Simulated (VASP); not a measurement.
# Pd (Fm-3m) in VASP: relaxation of cell and atoms with PBEsol

Aim: the relaxation of cell and atoms of Pd with PBEsol.

All numbers are computed with VASP 6.6.1; they aren't measurements. Logs are shortened: lines on timing, memory, paths and dates and some standing lists are left out, and cuts for length are marked.

## 1. The cell of the first run

The structure is cubic, space group Fm-3m (No. 225). The conventional cell has a = 3.876 Å, b = 3.876 Å, c = 3.876 Å, α = 90.00°, β = 90.00°, γ = 90.00°. Within 3.6 Å of Pd (site symmetry m-3m) lie 12 Pd at 2.74 Å.

## 2. Relaxation of cell and atoms, PBEsol

INCAR

```
PREC = Accurate
ENCUT = 500
EDIFF = 1E-7
ISMEAR = -1
SIGMA = 0.15
LREAL = F
LASPH = T
NELM = 120
ALGO = Normal
ISIF = 3
LWAVE = F
LCHARG = F
GGA = PS
IBRION = 2
NSW = 80
EDIFFG = -0.001
GGA_COMPAT = F
NELMIN = 4
```

KPOINTS

```
Automatic mesh
0
Gamma
  16 16 16
```

POSCAR

```
Pd
1.0
    0.0000000000      1.9380021383      1.9380021383
    1.9380021383      0.0000000000      1.9380021383
    1.9380021383      1.9380021383      0.0000000000
Pd
1
Direct
    0.0000000000      0.0000000000      0.0000000000
```

Potentials or basis: VASP PAW PBE potentials, release 64 (Pd).

Command:

```bash
cat potpaw_PBE.64/Pd/POTCAR > POTCAR
mpirun -np 1 vasp_std > vasp.out
```

OUTCAR:

```text
PREC = Accurate
   ENCUT = 500
   EDIFF = 1E-7
   ISMEAR = -1
   LREAL = F
   LASPH = T
   NELM = 120
   ISIF = 3
   GGA = PS
   IBRION = 2
   NSW = 80
   EDIFFG = -0.001
   NELMIN = 4

 ion  position               nearest neighbor table
   1  0.000  0.000  0.000-

  LATTYP: Found a face centered cubic cell.
 ALAT       =     3.8760042766

  Lattice vectors:

 A1 = (   0.0000000000,   1.9380021383,   1.9380021383)
 A2 = (   1.9380021383,   0.0000000000,   1.9380021383)
 A3 = (   1.9380021383,   1.9380021383,   0.0000000000)

Analysis of symmetry for initial positions (statically):
=====================================================================
 Subroutine PRICEL returns:
 Original cell was already a primitive cell.

 Routine SETGRP: Setting up the symmetry group for a
 face centered cubic supercell.

 Subroutine GETGRP returns: Found 48 space group operations
 (whereof 48 operations were pure point group operations)
 out of a pool of 48 trial point group operations.

The static configuration has the point symmetry O_h .

Analysis of symmetry for dynamics (positions and initial velocities):
=====================================================================
 Subroutine PRICEL returns:
 Original cell was already a primitive cell.

 Routine SETGRP: Setting up the symmetry group for a
 face centered cubic supercell.

 Subroutine GETGRP returns: Found 48 space group operations
 (whereof 48 operations were pure point group operations)
 out of a pool of 48 trial point group operations.

The dynamic configuration has the point symmetry O_h .

 Subroutine INISYM returns: Found 48 space group operations
 (whereof 48 operations are pure point group operations),
 and found     1 'primitive' translations

----------------------------------------------------------------------------------------

                                     Primitive cell

  volume of cell :      14.5577

  direct lattice vectors                    reciprocal lattice vectors
     0.000000000  1.938002138  1.938002138    -0.257997651  0.257997651  0.257997651
     1.938002138  0.000000000  1.938002138     0.257997651 -0.257997651  0.257997651
     1.938002138  1.938002138  0.000000000     0.257997651  0.257997651 -0.257997651

  length of vectors
     2.740748908  2.740748908  2.740748908     0.446865040  0.446865040  0.446865040

  position of ions in fractional coordinates (direct lattice)
     0.000000000  0.000000000  0.000000000

[... 91 lines left out ...]
   EFERMI_NEDOS =   21; number of points for ismear=-14 and -15
   IALGO  =     38    algorithm
   IMIX   =      4    mixing-type and parameters
     AMIX     =   0.40;   BMIX     =  1.00
     AMIX_MAG =   1.60;   BMIX_MAG =  1.00
  volume/ion in A,a.u.               =      14.56        98.24
  Fermi-wavevector in a.u.,A,eV,Ry     =   1.444477  2.729665 28.388737  2.086513
  Thomas-Fermi vector in A             =   2.562767
   LORBIT       =      0    0 simple, 1 ext, 2 COOP (PROOUT), +10 PAW based schemes
   GGA     = PS    functional components
   LHFCALC =     F    Hartree Fock is set to
   AEXX    =    0.0000 exact exchange contribution
   IVDW    =     0    specifies the selected vdW correction
   LEPSILON=     F    determine dielectric tensor
   LRPA    =     F    only Hartree local field effects (RPA)
 conjugate gradient relaxation of ions
 non-spin polarized calculation
  energy-cutoff  :      500.00
  volume of cell :       14.56
 maximum number of plane-waves:       381
   NGX =  9   NGY =  9   NGZ =  9

--------------------------------------- Ionic step        1  -------------------------------------------

 number of electron      10.0000002 magnetization

 Free energy of the ion-electron system (eV)
  ---------------------------------------------------
  ext. energy  EPLUGINS =         0.00000000
  ---------------------------------------------------
  free energy    TOTEN  =        -6.02996914 eV

  energy without entropy =       -5.90877501  energy(sigma->0) =       -5.96937207

------------------------ aborting loop because EDIFF is reached ----------------------------------------

  FORCE on cell =-STRESS in cart. coord.  units (eV):
  Direction    XX          YY          ZZ          XY          YZ          ZX
  --------------------------------------------------------------------------------------
  -------------------------------------------------------------------------------------
  Total        0.0398135      0.0398135      0.0398135      0.0000000      0.0000000      0.0000000
  in kB        4.3817544      4.3817544      4.3817544      0.0000000      0.0000000      0.0000000
  external PRESSURE =       4.3817544 kB  Pullay stress =       0.0000000 kB
[... 57 lines left out ...]
--------------------------------------- Ionic step        3  -------------------------------------------

 number of electron      10.0000001 magnetization

 Free energy of the ion-electron system (eV)
  ---------------------------------------------------
  ext. energy  EPLUGINS =         0.00000000
  ---------------------------------------------------
  free energy    TOTEN  =        -6.03001094 eV

  energy without entropy =       -5.90861619  energy(sigma->0) =       -5.96931357

 E-fermi :   9.8750     XC(G=0): -13.4490

 val. band max:        9.8691894013   @ k =  -0.4375   0.3750   0.0000
 cond. band min:       9.8849749633   @ k =   0.5000   0.2500   0.0000
 fundamental gap:      0.0157855620
 Fermi energy:         9.8750168634

 k-point     1 :       0.0000    0.0000    0.0000
  band No.  band energies     occupation
      1       2.4815      2.00000
      2       6.9073      2.00000
      3       6.9073      2.00000
      4       6.9073      2.00000
      5       8.5639      1.99968
      6       8.5639      1.99968
      7      26.9421      0.00000
      8      31.7697      0.00000
      9      31.7697      0.00000
[... 265 lines left out ...]
 k-point    24 :      -0.0625    0.0625    0.0000
  band No.  band energies     occupation
      1       2.8583      2.00000
      2       6.7554      2.00000
      3       7.0271      2.00000
      4       7.0654      2.00000
      5       8.4250      1.99987
      6       8.5882      1.99962
      7      27.3262      0.00000
      8      29.9448      0.00000
      9      31.5672      0.00000

 [... further k-points ...]

------------------------ aborting loop because EDIFF is reached ----------------------------------------

  FORCE on cell =-STRESS in cart. coord.  units (eV):
  Direction    XX          YY          ZZ          XY          YZ          ZX
  --------------------------------------------------------------------------------------
  -------------------------------------------------------------------------------------
  Total       -0.0005797     -0.0005797     -0.0005797     -0.0000000      0.0000000     -0.0000000
  in kB       -0.0636607     -0.0636607     -0.0636607     -0.0000000      0.0000000     -0.0000000
  external PRESSURE =      -0.0636607 kB  Pullay stress =       0.0000000 kB
[... 16 lines left out ...]
  FREE ENERGIE OF THE ION-ELECTRON SYSTEM (eV)
  ---------------------------------------------------
  free  energy   TOTEN  =        -6.0300109418 eV

  energy  without entropy=       -5.9086161890  energy(sigma->0) =       -5.96931357

 reached required accuracy - stopping structural energy minimisation
```

CONTCAR:

```text
Pd
   1.00000000000000
     0.0000000000000000    1.9393791002911704    1.9393791002911704
     1.9393791002911704    0.0000000000000000    1.9393791002911704
     1.9393791002911704    1.9393791002911704    0.0000000000000000
  Pd
     1
Direct
     0.0000000000000000    0.0000000000000000    0.0000000000000000

  0.00000000E+00  0.00000000E+00  0.00000000E+00
```

Run time: 40 s. Hardware: 1 thread of Intel Xeon 8481C, shared host; peak memory 0.14 GiB.

Results:

* Free energy: -6.0300 eV
* Relaxed volume: 14.59 Å³/atom
* Relaxed cell: a = 2.743 Å, b = 2.743 Å, c = 2.743 Å, α = 60.00°, β = 60.00°, γ = 60.00°
* Space group after relaxing (to 0.1 Å): Fm-3m (No. 225)
* Energy gained by relaxing: 0.0 meV/atom
* Ionic steps: 3
* Pressure after relaxing: 0.0 GPa
* Band gap on the k mesh: zero (bands 5 and 6 overlap by 1.62 eV)

Final structure:
```
Pd
1.0
     0.00000    1.93938    1.93938
     1.93938    0.00000    1.93938
     1.93938    1.93938    0.00000
Pd
1
Direct
  0.00000 0.00000 0.00000
```

Caveat: the PAW data sets were made with another functional, which shifts forces and pressure a little.
